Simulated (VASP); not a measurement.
CaPd, 2 atoms in the cell. The typed cell holds 2 atoms: a = 3.528 Å, b = 3.534 Å, c = 3.466 Å, α = 89.97°, β = 91.99°, γ = 92.39°. 

| Property | Result |
| --- | --- |
| Program | VASP 6.6.1 |
| Task | single point |
| Functional | LDA |
| Potentials or basis | VASP PAW LDA potentials, release 64 (Ca_sv, Pd) |
| Cutoff | 520 eV |
| k mesh | 6 × 6 × 6 |
| Occupations | gaussian, width 0.1 eV |
| Spin | no spin polarisation |
| Dipole correction | no |
| Further INCAR settings | ALGO = Normal; EDIFF = 1e-06; NBANDS = 17 |

Potentials or basis: VASP PAW LDA potentials, release 64 (Ca_sv, Pd).

The run is started by

```sh
$ cat potpaw_LDA.64/Ca_sv/POTCAR potpaw_LDA.64/Pd/POTCAR > POTCAR
$ mpirun -np 1 vasp_std > vasp.out
```

Hardware: 1 thread of Intel(R) Xeon(R) Platinum 8259CL CPU @ 2.50GHz (Skylake/Cascade Lake), with other jobs on the host.

Q: Estimate the wall time of this run.

A: It took 50 s on 1 thread of Intel(R) Xeon(R) Platinum 8259CL CPU @ 2.50GHz (Skylake/Cascade Lake), with other jobs on the host, peak memory 0.21 GiB. Counts: scf iterations 12, k points 112.
